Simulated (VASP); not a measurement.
Wanted: the native input for a VASP 6.6.1 run.

| Quantity | Value |
| --- | --- |
| Task | single point |
| Functional | PBE |
| Dispersion | D3(BJ) |
| Potentials or basis | VASP PAW PBE potentials, release 64 (Pr_3, Sb, Se), 4f in core |
| Cutoff | 500 eV |
| k mesh | 12 × 12 × 5 |
| Occupations | gaussian, width 0.1 eV |
| Spin | no spin polarisation |
| Dipole correction | no |
| Mended | yes |
| Further INCAR settings | ALGO = Normal; EDIFF = 1e-06; NBANDS = 28 |

The structure of Pr2SbSe2 lies in POSCAR:

```
Pr2SbSe2
1.0
    3.7734855465      0.0000000000      0.0000000000
    0.0000000000      3.7734855465      0.0000000000
    0.0000000000      0.0000000000     12.3867463840
Pr Sb Se
2 1 2
Direct
    0.5000000000      0.5000000000      0.8004937864
    0.5000000000      0.5000000000      0.1995062136
    0.0000000000      0.0000000000      0.0000000000
    0.0000000000      0.0000000000      0.3041382952
    0.0000000000      0.0000000000      0.6958617048
```

These files were run (other wordings do the same):

INCAR

```
ALGO = Normal ; EDIFF = 1E-6
ENCUT = 500 ; GGA = PE
GGA_COMPAT = False ; ISIF = 2
ISMEAR = 0 ; IVDW = 12
LASPH = True ; LCHARG = False
LMAXMIX = 6 ; LREAL = False
LWAVE = False ; NBANDS = 28
NELM = 200 ; PREC = Accurate
SIGMA = 0.1
```

KPOINTS

```
k-points
0
Gamma
  12 12 5
```

Potentials or basis: VASP PAW PBE potentials, release 64 (Pr_3, Sb, Se), 4f in core.

Command:

```sh
$ cat potpaw_PBE.64/Pr_3/POTCAR potpaw_PBE.64/Sb/POTCAR potpaw_PBE.64/Se/POTCAR > POTCAR
$ mpirun -np 1 vasp_std > vasp.out
```

Results of the run:

```
Pressure                   : -1.4 GPa
Largest force              : 0.052 eV/Å
Band gap on the k mesh     : zero (an odd number of electrons rules out a gap without spin polarisation)
Dispersion energy per atom : -0.331 eV
```

Caveat: spin-orbit coupling is left out, which moves the levels of the heavy elements; the 4f electrons are frozen in the core, so they carry no moment and show no levels; the run has no spin polarisation.

Run time: 3.4 min on 1 thread of Intel(R) Xeon(R) 6975P-C (Granite Rapids), with other jobs on the host, peak memory 0.53 GiB.
